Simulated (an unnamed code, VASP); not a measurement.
## Rb3Cl: VASP beside the unnamed code

```
CELL_PARAMETERS angstrom
-2.55856 2.55856 5.71523
2.55856 -2.55856 5.71523
2.55856 2.55856 -5.71523
ATOMIC_POSITIONS crystal
Rb 0.50000 0.50000 0.00000
Rb 0.25000 0.75000 0.50000
Rb 0.75000 0.25000 0.50000
Cl 0.00000 0.00000 0.00000
```

Alike in both runs: task single point; functional PBE; k mesh 6 × 6 × 6; occupations gaussian, width 0.1 eV; no spin polarisation.

|  | VASP | unnamed code |
| --- | --- | --- |
| version | VASP 6.6.1 | unnamed code |
| potentials or method | VASP PAW PBE potentials, release 64 (Rb_sv, Cl) | scalar-relativistic, plane waves, PAW |
| plane-wave cutoff (eV) | 520 | 420 |
| valence electrons in the cell | 34 | 34 |

|  | VASP | unnamed code | unnamed code less VASP |
| --- | --- | --- | --- |
| gap on the k mesh at the Fermi level (eV) | none | none | - |
| pressure (GPa) | 5.1 | 5.1 | -0.02 |
| traceless stress, the component that is largest in VASP (GPa) | 0.53 | 0.53 | +0.004 |

A gap of «none» marks a metal or a gap that the smearing closes.

Run times:

|  | VASP | unnamed code |
| --- | --- | --- |
| wall time | not given | 2.7 s |
| run on | 1 core | 1 thread |
| processor | Intel Xeon 8259CL | Intel Xeon 6975P-C (Granite Rapids) |
| launch command | `mpirun -np 1 vasp_std > vasp.out` | `dft run input.yaml --threads 1 --pin off --max-ram 2560MiB --backend cpu --events-out ev --progress --plain --runs-dir out` |

Each run was timed once on a shared host, so it is rough. A time includes anything else that the run computed. The unnamed code was a development build.
